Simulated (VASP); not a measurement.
Wanted: the native input for a VASP 6.6.1 run.

```
Task                               : single point
Functional                         : PBE-based screened hybrid with 30 % exact exchange
Potentials or basis                : VASP PAW PBE potentials, release 64 (B, P)
Cutoff                             : 420 eV
k mesh                             : 4 × 4 × 4
Occupations                        : gaussian, width 0.01 eV
Spin                               : no spin polarisation
Dipole correction                  : no
Grid for exact exchange (PRECFOCK) : Normal
Share of exact exchange            : 0.3
Further INCAR settings             : ALGO = Normal; EDIFF = 1e-06; NBANDS = 11
Screening parameter                : 0.20787 1/Å
```

The system is BP.

```xyz
2
Lattice="0.0000 2.2690 2.2690 2.2690 0.0000 2.2690 2.2690 2.2690 0.0000" Properties=species:S:1:pos:R:3 pbc="T T T"
B     0.0000    0.0000    0.0000
P     1.1345    1.1345    1.1345
```

One way to write it, as run:

POSCAR

```
BP
1.0
    0.0000000000      2.2690000000      2.2690000000
    2.2690000000      0.0000000000      2.2690000000
    2.2690000000      2.2690000000      0.0000000000
B P
1 1
Direct
    0.0000000000      0.0000000000      0.0000000000
    0.2500000000      0.2500000000      0.2500000000
```

INCAR.step1

```
  PREC = Accurate
  ENCUT = 420
  EDIFF = 1E-5
  ISMEAR = 0
  SIGMA = 0.01
  LREAL = F
  LASPH = T
  NELM = 120
  ALGO = Normal
  ISIF = 2
  LWAVE = T
  LCHARG = F
  NBANDS = 11
  GGA = PE
  GGA_COMPAT = F
```

INCAR.step2

```
  PREC = Accurate
  ENCUT = 420
  EDIFF = 1E-6
  ISMEAR = 0
  SIGMA = 0.01
  LREAL = F
  LASPH = T
  NELM = 120
  ALGO = Normal
  ISIF = 2
  LWAVE = F
  LCHARG = F
  GGA = PE
  LHFCALC = T
  AEXX = 0.3
  HFSCREEN = 0.20786987370883472
  PRECFOCK = Normal
  NBANDS = 11
  ISTART = 1
  GGA_COMPAT = F
```

KPOINTS

```
Automatic mesh
0
Gamma
  4 4 4
```

Potentials or basis: VASP PAW PBE potentials, release 64 (B, P).

The run is started by

```sh
$ cat potpaw_PBE.64/B/POTCAR potpaw_PBE.64/P/POTCAR > POTCAR
$ cp INCAR.step1 INCAR
$ mpirun -np 1 vasp_std > vasp.out
$ cp INCAR.step2 INCAR
$ mpirun -np 1 vasp_std > vasp.out
```

It gave:

```
Pressure               : -1.7 GPa
Band gap on the k mesh : 2.26 eV (least direct gap 4.57 eV)
```

Caveat: the k points lie up to 0.60 Å⁻¹ apart; the PAW data sets were made with another functional, which shifts forces and pressure a little.

Wall time 70 s on 1 thread of Intel Xeon 8481C, on a shared host, peak memory 0.23 GiB.
